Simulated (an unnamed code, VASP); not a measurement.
GaN: VASP beside the unnamed code

```
CELL_PARAMETERS angstrom
0.00000 2.31701 2.13165
2.31701 0.00000 2.13165
2.31701 2.31701 0.00000
ATOMIC_POSITIONS crystal
Ga 0.00000 0.00000 0.00000
N 0.75000 0.75000 0.75000
```

Alike in both runs: task single point; functional r2SCAN; k mesh 12 × 12 × 12; occupations gaussian, width 0.05 eV; no spin polarisation.

|  | VASP | unnamed code |
| --- | --- | --- |
| version | VASP 6.6.1 | unnamed code |
| potentials or method | VASP PAW PBE potentials, release 64 (Ga_d, N) | scalar-relativistic, plane waves, PAW |
| plane-wave cutoff (eV) | 520 | 500 |
| valence electrons in the cell | 18 | 18 |

|  | VASP | unnamed code | unnamed code less VASP |
| --- | --- | --- | --- |
| gap on the k mesh at the Fermi level (eV) | 1.88 | 1.89 | +0.008 |
| least direct gap on the mesh (eV) | 1.88 | 1.89 | +0.008 |
| pressure (GPa) | -0.6 | -1.7 | -1.11 |
| traceless stress, the component that is largest in VASP (GPa) | 5.90 | 6.06 | +0.167 |

VASP's potentials were made for PBE, not for r2SCAN. With one functional, cell and mesh, what is left measures potentials, basis and numerics.

How long it took:

|  | VASP | unnamed code |
| --- | --- | --- |
| wall time | not given | 6.3 s |
| run on | 1 core | 1 thread |
| processor | AMD EPYC 7R32 (Zen 2) | Intel Xeon Platinum 8488C (Sapphire Rapids) |
| launch command | `mpirun -np 1 vasp_std > vasp.out` | `dft run input.yaml --threads 1 --pin off --max-ram 2560MiB --backend cpu --events-out ev --progress --plain --runs-dir out` |

Each time is that of a single run on a shared host, so it is rough. A run may also have computed things that aren't shown. The unnamed code was a development build.
